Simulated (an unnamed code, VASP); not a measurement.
## One calculation of Si, two programs

```xyz
8
Lattice="4.6594 2.6901 1.8590 -4.6594 2.6901 1.8590 0.0000 -5.3802 1.8590" Properties=species:S:1:pos:R:3 pbc="T T T"
Si   -3.3391   -0.7968    2.4107
Si    3.1689    0.8518    3.2662
Si    0.0000    0.0000    3.8406
Si   -0.8467   -3.1702    3.2662
Si   -2.3222    2.3184    3.2662
Si    0.9795    3.2901    2.4107
Si    0.0000    0.0000    1.4363
Si    2.3596   -2.4934    2.4107
```

Change from the starting cell: mode 4 (122.7 1/cm) frozen in, largest displacement -0.150 Å.

Alike in both runs: task single point; functional LDA; k mesh 12 × 12 × 12; occupations gaussian, width 0.15 eV; no spin polarisation.

|  | VASP | unnamed code |
| --- | --- | --- |
| version | VASP 6.6.1 | unnamed code |
| potentials or method | VASP PAW LDA potentials, release 64 (Si) | scalar-relativistic, plane waves, PAW |
| plane-wave cutoff (eV) | 520 | 420 |
| valence electrons in the cell | 32 | 32 |

VASP gave:

```
gap on the k mesh at the Fermi level (eV)                     : none
pressure (GPa)                                                : -0.4
traceless stress, the component that is largest in VASP (GPa) : 0.13
rms of the force components (eV/Å)                            : 0.113
```

**Question.** What did the unnamed code give for the same quantities?

**Answer.** gap on the k mesh at the Fermi level (eV): none; pressure (GPa): -0.4; traceless stress, the component that is largest in VASP (GPa): 0.13; rms of the force components (eV/Å): 0.112.

LDA's correlation is that of Perdew and Zunger in VASP and of Perdew and Wang (1992) in the unnamed code. Atom by atom the forces differ by 0.004 eV/Å (rms over components). A gap of «none» marks a metal or a gap that the smearing closes.

Run times:

- unnamed code: 29 s of wall time on 2 threads of a virtual AMD Turin (Zen 5), started by `dft run input.yaml --threads 2 --pin off --max-ram 5120MiB --backend cpu --events-out ev --progress --plain --runs-dir out`.

Each run was timed once on a shared host, so it is rough. A time includes anything else that the run computed. The unnamed code was a development build. These times show the scale of the cost.
